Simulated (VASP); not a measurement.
# LiFeN (P-6m2) in VASP: a series of runs

Runs on LiFeN. Level: PBE. Tasks: single point.

Everything below comes from runs of VASP 6.6.1. Logs are shortened: lines on timing, memory, paths and dates and some standing lists are left out, and cuts for length are marked.

## 1. The cell of the first run

Symmetry: P-6m2, No. 187, hexagonal system. Conventional cell: a = 3.101 Å, b = 3.101 Å, c = 4.145 Å, α = 90.00°, β = 90.00°, γ = 120.00°. Within 2.4 Å of Fe (site symmetry -6m2) lie 3 N at 1.79 Å. N (site symmetry -6m2) has 3 Fe at 1.79 Å and 2 Li at 2.07 Å within 2.4 Å. Li (site symmetry -6m2) has 2 N at 2.07 Å and 6 Fe at 2.74 Å within 2.8 Å.

## 2. Single point, PBE

Input file INCAR:

```
PREC = Accurate
ENCUT = 880
EDIFF = 1E-6
ISMEAR = -1
SIGMA = 0.05
LREAL = F
LASPH = T
NELM = 120
ALGO = Normal
ISIF = 2
LWAVE = F
LCHARG = F
GGA = PE
NBANDS = 19
GGA_COMPAT = F
```

Input file KPOINTS:

```
Automatic mesh
0
Gamma
  10 10 7
```

Input file POSCAR:

```
LiFeN
1.0
    3.1006003459      0.0000000000      0.0000000000
   -1.5503001729      2.6851986665      0.0000000000
    0.0000000000      0.0000000000      4.1453390000
Fe N Li
1 1 1
Direct
    0.3333333333      0.6666666667      0.5000000000
    0.0000000000      0.0000000000      0.5000000000
    0.0000000000      0.0000000000      0.0000000000
```

Potentials or basis: VASP PAW PBE potentials, release 64 (Fe_sv, N, Li_sv).

The run is started by

```
cat potpaw_PBE.64/Fe_sv/POTCAR potpaw_PBE.64/N/POTCAR potpaw_PBE.64/Li_sv/POTCAR > POTCAR
mpirun -np 1 vasp_std > vasp.out
```

OUTCAR:

```text
PREC = Accurate
   ENCUT = 880
   EDIFF = 1E-6
   ISMEAR = -1
   LREAL = F
   LASPH = T
   NELM = 120
   ISIF = 2
   GGA = PE

 ion  position               nearest neighbor table
   1  0.333  0.667  0.500-   2 1.79   2 1.79   2 1.79
   2  0.000  0.000  0.500-   1 1.79   1 1.79   1 1.79   3 2.07   3 2.07
   3  0.000  0.000  0.000-   2 2.07   2 2.07

  LATTYP: Found a hexagonal cell.
 ALAT       =     3.1006003459
 C/A-ratio  =     1.3369472159

  Lattice vectors:

 A1 = (   3.1006003459,   0.0000000000,   0.0000000000)
 A2 = (  -1.5503001729,   2.6851986665,   0.0000000000)
 A3 = (   0.0000000000,   0.0000000000,   4.1453390000)

Analysis of symmetry for initial positions (statically):
=====================================================================
 Subroutine PRICEL returns:
 Original cell was already a primitive cell.

 Routine SETGRP: Setting up the symmetry group for a
 hexagonal supercell.

 Subroutine GETGRP returns: Found 12 space group operations
 (whereof 12 operations were pure point group operations)
 out of a pool of 24 trial point group operations.

The static configuration has the point symmetry D_3h.

Analysis of symmetry for dynamics (positions and initial velocities):
=====================================================================
 Subroutine PRICEL returns:
 Original cell was already a primitive cell.

 Routine SETGRP: Setting up the symmetry group for a
 hexagonal supercell.

 Subroutine GETGRP returns: Found 12 space group operations
 (whereof 12 operations were pure point group operations)
 out of a pool of 24 trial point group operations.

The dynamic configuration has the point symmetry D_3h.

 Subroutine INISYM returns: Found 12 space group operations
 (whereof 12 operations are pure point group operations),
 and found     1 'primitive' translations

----------------------------------------------------------------------------------------

                                     Primitive cell

  volume of cell :      34.5130

  direct lattice vectors                    reciprocal lattice vectors
     3.100600346  0.000000000  0.000000000     0.322518186  0.186205962  0.000000000
    -1.550300173  2.685198666  0.000000000     0.000000000  0.372411923  0.000000000
     0.000000000  0.000000000  4.145339000     0.000000000  0.000000000  0.241234794

  length of vectors
     3.100600346  3.100600346  4.145339000     0.372411923  0.372411923  0.241234794

  position of ions in fractional coordinates (direct lattice)
     0.333333333  0.666666667  0.500000000
     0.000000000  0.000000000  0.500000000
     0.000000000  0.000000000  0.000000000

  ion indices of the primitive-cell ions
   primitive index   ion index
                 1           1
                 2           2
                 3           3

----------------------------------------------------------------------------------------

 KPOINTS: Automatic mesh

Automatic generation of k-mesh.
 Grid dimensions read from file:
 generate k-points for:   10   10    7

 Generating k-lattice:

  Cartesian coordinates                     Fractional coordinates (reciprocal lattice)
     0.032251819  0.018620596  0.000000000     0.100000000  0.000000000  0.000000000
     0.000000000  0.037241192  0.000000000     0.000000000  0.100000000  0.000000000
     0.000000000  0.000000000  0.034462113     0.000000000  0.000000000  0.142857143

  Length of vectors
     0.037241192  0.037241192  0.034462113

  Shift w.r.t. Gamma in fractional coordinates (k-lattice)
     0.000000000  0.000000000  0.000000000

 Subroutine IBZKPT returns following result:
 ===========================================

 Found     56 irreducible k-points:

 Following reciprocal coordinates:
            Coordinates               Weight
  0.000000  0.000000  0.000000      1.000000
  0.100000  0.000000  0.000000      6.000000
  0.200000  0.000000  0.000000      6.000000
  0.300000  0.000000  0.000000      6.000000
  0.400000  0.000000  0.000000      6.000000
  0.500000  0.000000  0.000000      3.000000
[... 16 lines left out ...]
  0.300000  0.100000  0.142857     24.000000
  0.400000  0.100000  0.142857     24.000000
 [... further k-points ...]
   k-points           NKPTS =     56   k-points in BZ     NKDIM =     56   number of bands    NBANDS=     19
   number of dos      NEDOS =    301   number of ions     NIONS =      3
   total plane-waves  NPLWV =  36000
   dimension x,y,z NGX =    30 NGY =   30 NGZ =   40
   dimension x,y,z NGXF=    60 NGYF=   60 NGZF=   80
   ions per type =               1   1   1
   NGX,Y,Z   is equivalent  to a cutoff of  16.09, 16.09, 16.04 a.u.
   NGXF,Y,Z  is equivalent  to a cutoff of  32.17, 32.17, 32.08 a.u.
 SYSTEM =  unknown system
   PREC   = accura    normal or accurate (medium, high low for compatibility)
   ISTART =      0    job   : 0-new  1-cont  2-samecut
   ICHARG =      2    charge: 1-file 2-atom 10-const
   ISPIN  =      1    spin polarized calculation?
   LNONCOLLINEAR =      F non collinear calculations
   LSORBIT =      F    spin-orbit coupling
   LASPH  =      T    aspherical Exc in radial PAW
   ENCUT  =  880.0 eV  64.68 Ry    8.04 a.u.   7.50  7.50 10.03*2*pi/ulx,y,z
   NELM   =    120;   NELMIN=  2; NELMDL= -5     # of ELM steps
   EDIFF  = 0.1E-05   stopping-criterion for ELM
   LREAL  =      F    real-space projection
   EDIFFG = 0.1E-04   stopping-criterion for IOM
   NSW    =      0    number of steps for IOM
   IBRION =     -1    ionic relax: 0-MD 1-quasi-New 2-CG
   NFREE  =      0    steps in history (QN), initial steepest desc. (CG)
   ISIF   =      2    stress and relaxation
   ISYM   =      2    0-nonsym 1-usesym 2-fastsym
   POTIM  = 0.5000    time-step for ionic-motion
   TEBEG  =    0.0;   TEEND  =   0.0 temperature during run
   PSTRESS=    0.0 pullay stress
   NELECT =      24.0000    total number of electrons
   NUPDOWN=      -1.0000    fix difference up-down
   EMIN   =  10.00;   EMAX   =-10.00  energy-range for DOS
   EFERMI =   0.00;   METHOD = LEGACY
   ISMEAR =    -1;   SIGMA  =   0.05  broadening in eV -4-tet -1-fermi 0-gaus
   EFERMI_NEDOS =   21; number of points for ismear=-14 and -15
   IALGO  =     38    algorithm
   IMIX   =      4    mixing-type and parameters
     AMIX     =   0.40;   BMIX     =  1.00
     AMIX_MAG =   1.60;   BMIX_MAG =  1.00
  volume/ion in A,a.u.               =      11.50        77.63
  Fermi-wavevector in a.u.,A,eV,Ry     =   1.450389  2.740838 28.621599  2.103628
  Thomas-Fermi vector in A             =   2.568007
   LORBIT       =      0    0 simple, 1 ext, 2 COOP (PROOUT), +10 PAW based schemes
   GGA     = PE    functional components
   LHFCALC =     F    Hartree Fock is set to
   AEXX    =    0.0000 exact exchange contribution
   IVDW    =     0    specifies the selected vdW correction
   LEPSILON=     F    determine dielectric tensor
   LRPA    =     F    only Hartree local field effects (RPA)
 non-spin polarized calculation
  energy-cutoff  :      880.00
  volume of cell :       34.51
 maximum number of plane-waves:      2065
 NGX is ok and might be reduce to    30
   NGX = 15   NGY = 15   NGZ = 21

 number of electron      23.9999991 magnetization

 Free energy of the ion-electron system (eV)
  ---------------------------------------------------
  ext. energy  EPLUGINS =         0.00000000
  ---------------------------------------------------
  free energy    TOTEN  =       -19.13830847 eV

  energy without entropy =      -19.12057852  energy(sigma->0) =      -19.12944349

 E-fermi :   5.8851     XC(G=0): -10.4412

 val. band max:        5.8821220905   @ k =   0.5000   0.0000   0.4286
 cond. band min:       5.8924339454   @ k =   0.4000   0.2000   0.0000
 fundamental gap:      0.0103118549
 Fermi energy:         5.8850552513

 k-point     1 :       0.0000    0.0000    0.0000
  band No.  band energies     occupation
      1     -81.4053      2.00000
      2     -47.8219      2.00000
      3     -47.8219      2.00000
      4     -46.8154      2.00000
      5     -39.8841      2.00000
      6     -10.4283      2.00000
[... 11 lines left out ...]
     18      19.4420      0.00000
     19      19.4420      0.00000

 k-point     2 :       0.1000    0.0000    0.0000
  band No.  band energies     occupation
      1     -81.4049      2.00000
      2     -47.8268      2.00000
      3     -47.8232      2.00000
      4     -46.8149      2.00000
      5     -39.8831      2.00000
      6     -10.3325      2.00000
[... 11 lines left out ...]
     18      17.9309      0.00000
     19      18.5376      0.00000

 k-point     3 :       0.2000    0.0000    0.0000
  band No.  band energies     occupation
      1     -81.4039      2.00000
      2     -47.8398      2.00000
      3     -47.8266      2.00000
      4     -46.8136      2.00000
      5     -39.8803      2.00000
      6     -10.0756      2.00000
[... 11 lines left out ...]
     18      16.5863      0.00000
     19      17.6232      0.00000

 k-point     4 :       0.3000    0.0000    0.0000
  band No.  band energies     occupation
      1     -81.4026      2.00000
      2     -47.8557      2.00000
      3     -47.8308      2.00000
      4     -46.8120      2.00000
      5     -39.8768      2.00000
      6      -9.7455      2.00000
[... 11 lines left out ...]
     18      16.9005      0.00000
     19      17.1136      0.00000

 k-point     5 :       0.4000    0.0000    0.0000
  band No.  band energies     occupation
      1     -81.4016      2.00000
      2     -47.8686      2.00000
      3     -47.8342      2.00000
      4     -46.8107      2.00000
      5     -39.8740      2.00000
      6      -9.4682      2.00000
[... 11 lines left out ...]
     18      16.4351      0.00000
     19      17.7679      0.00000

 k-point     6 :       0.5000    0.0000    0.0000
  band No.  band energies     occupation
      1     -81.4012      2.00000
      2     -47.8735      2.00000
      3     -47.8355      2.00000
      4     -46.8102      2.00000
      5     -39.8729      2.00000
      6      -9.3599      2.00000
[... 11 lines left out ...]
     18      16.2747      0.00000
     19      18.0016      0.00000

 k-point     7 :       0.1000    0.1000    0.0000
  band No.  band energies     occupation
      1     -81.4042      2.00000
      2     -47.8354      2.00000
      3     -47.8259      2.00000
      4     -46.8140      2.00000
      5     -39.8811      2.00000
      6     -10.1561      2.00000
[... 11 lines left out ...]
     18      16.7092      0.00000
     19      17.6715      0.00000

 k-point     8 :       0.2000    0.1000    0.0000
  band No.  band energies     occupation
      1     -81.4031      2.00000
      2     -47.8491      2.00000
      3     -47.8305      2.00000
      4     -46.8126      2.00000
      5     -39.8780      2.00000
      6      -9.8619      2.00000
[... 256 lines left out ...]
 k-point    20 :       0.5000    0.0000    0.1429
  band No.  band energies     occupation
      1     -81.4012      2.00000
      2     -47.8735      2.00000
      3     -47.8355      2.00000
      4     -46.8103      2.00000
      5     -39.8729      2.00000
      6      -9.3707      2.00000
[... 11 lines left out ...]
     18      16.2239      0.00000
     19      17.3182      0.00000

 k-point    21 :       0.1000    0.1000    0.1429
  band No.  band energies     occupation
      1     -81.4042      2.00000
      2     -47.8354      2.00000
      3     -47.8259      2.00000
      4     -46.8141      2.00000
      5     -39.8810      2.00000
      6     -10.1624      2.00000
[... 11 lines left out ...]
     18      16.8784      0.00000
     19      17.7462      0.00000

 k-point    22 :       0.2000    0.1000    0.1429
  band No.  band energies     occupation
      1     -81.4031      2.00000
      2     -47.8490      2.00000
      3     -47.8304      2.00000
      4     -46.8126      2.00000
      5     -39.8779      2.00000
      6      -9.8696      2.00000
[... 11 lines left out ...]
     18      16.9885      0.00000
     19      17.1132      0.00000

 k-point    23 :       0.3000    0.1000    0.1429
  band No.  band energies     occupation
      1     -81.4019      2.00000
      2     -47.8626      2.00000
      3     -47.8351      2.00000
      4     -46.8112      2.00000
      5     -39.8748      2.00000
      6      -9.5666      2.00000
[... 11 lines left out ...]
     18      16.3693      0.00000
     19      17.5791      0.00000

 k-point    24 :       0.4000    0.1000    0.1429
  band No.  band energies     occupation
      1     -81.4012      2.00000
      2     -47.8710      2.00000
      3     -47.8380      2.00000
      4     -46.8103      2.00000
      5     -39.8729      2.00000
      6      -9.3745      2.00000
[... 11 lines left out ...]
     18      15.9292      0.00000
     19      17.4710      0.00000

 [... further k-points ...]

------------------------ aborting loop because EDIFF is reached ----------------------------------------

  FORCE on cell =-STRESS in cart. coord.  units (eV):
  Direction    XX          YY          ZZ          XY          YZ          ZX
  --------------------------------------------------------------------------------------
  -------------------------------------------------------------------------------------
  Total       -0.3886298     -0.3886298     -0.1698310     -0.0000000      0.0000000      0.0000000
  in kB      -18.0411574    -18.0411574     -7.8839780     -0.0000000      0.0000000      0.0000000
  external PRESSURE =     -14.6554309 kB  Pullay stress =       0.0000000 kB

 VOLUME and BASIS-vectors are now :
 -----------------------------------------------------------------------------
  energy-cutoff  :      880.00
  volume of cell :       34.51
      direct lattice vectors                 reciprocal lattice vectors
     3.100600346  0.000000000  0.000000000     0.322518186  0.186205962  0.000000000
    -1.550300173  2.685198666  0.000000000     0.000000000  0.372411923  0.000000000
     0.000000000  0.000000000  4.145339000     0.000000000  0.000000000  0.241234794

 POSITION                                       TOTAL-FORCE (eV/Angst)
 -----------------------------------------------------------------------------------
     -0.00000      1.79013      2.07267         0.000000     -0.000000      0.000000
      0.00000      0.00000      2.07267        -0.000000      0.000000      0.000000
      0.00000      0.00000      0.00000        -0.000000      0.000000      0.000000
 -----------------------------------------------------------------------------------
    total drift:                                0.000001     -0.000000     -0.000000

  FREE ENERGIE OF THE ION-ELECTRON SYSTEM (eV)
  ---------------------------------------------------
  free  energy   TOTEN  =       -19.1383084670 eV

  energy  without entropy=      -19.1205785209  energy(sigma->0) =      -19.12944349
```

It took 52 s on 1 thread of Intel Xeon Platinum 8488C (Sapphire Rapids), shared host; peak memory 0.23 GiB.

Results:

| Item | Value |
| --- | --- |
| Free energy | -19.1383 eV |
| Pressure | -1.5 GPa |
| Band gap on the k mesh | zero (bands 12 and 13 overlap by 0.29 eV) |

Caveat: the run has no spin polarisation. Spin polarisation is off, so any magnetic state and its effect on volume and gap are missing.

## 3. Single point, PBE, collinear spin, ferromagnetic start

Input file INCAR:

```
SYSTEM = LiFeN
PREC = Accurate ; ENCUT = 880
EDIFF = 1E-6 ; ISMEAR = -1
SIGMA = 0.05 ; LREAL = .FALSE.
LASPH = .TRUE. ; NELM = 200
ALGO = Normal ; ISIF = 2
LWAVE = .FALSE. ; LCHARG = .FALSE.
ISPIN = 2 ; MAGMOM = 3 0 0
LORBIT = 11 ; LMAXMIX = 4
GGA = PE ; NBANDS = 23
GGA_COMPAT = .FALSE.
```

Input file KPOINTS:

```
Automatic mesh
0
G
  10 10 7
  0 0 0
```

POSCAR is that of step 2.

Potentials or basis: VASP PAW PBE potentials, release 64 (Fe_sv, N, Li_sv).

The run is started by

```
cat potpaw_PBE.64/Fe_sv/POTCAR potpaw_PBE.64/N/POTCAR potpaw_PBE.64/Li_sv/POTCAR > POTCAR
mpirun -np 1 vasp_std > vasp.out
```

Run time: 4.9 min. Hardware: 1 thread of Intel Xeon Platinum 8259CL at 2.50GHz (Skylake/Cascade Lake), shared host; peak memory 0.32 GiB.

It converged, with:

* Free energy: -19.1384 eV
* Pressure: -1.5 GPa
* Net moment: 0.11 μB per cell
* Site moments: Fe +0.11; N -0.00; Li -0.00 μB
* Valence electrons inside the program's atomic spheres: Fe 13.86; N 3.69; Li 2.09

Stress tensor (GPa, compression positive):
```
-1.80  0.00  0.00
 0.00 -1.80  0.00
 0.00  0.00 -0.77
```

Levels at points of the mesh, in eV from the Fermi level:
Spin up:
```tsv
k point	band 8	band 9	band 10	band 11	band 12	band 13	band 14	band 15	band 16	band 17
(0.00, 0.00, 0.00)	-6.32	-4.92	-2.72	-0.84	-0.84	2.22	3.72	3.72	8.17	9.25
(0.50, 0.00, 0.00)	-5.21	-4.56	-1.80	-1.17	-1.06	0.23	0.69	4.24	6.01	7.42
```
Spin down:
```
           k point  band 9  band 10  band 11  band 12  band 13  band 14  band 15  band 16
(0.00, 0.00, 0.00)   -4.92    -2.69    -0.75    -0.75     2.26     3.80     3.80     8.18
(0.50, 0.00, 0.00)   -4.53    -1.73    -1.07    -0.97     0.33     0.76     4.24     6.03
```
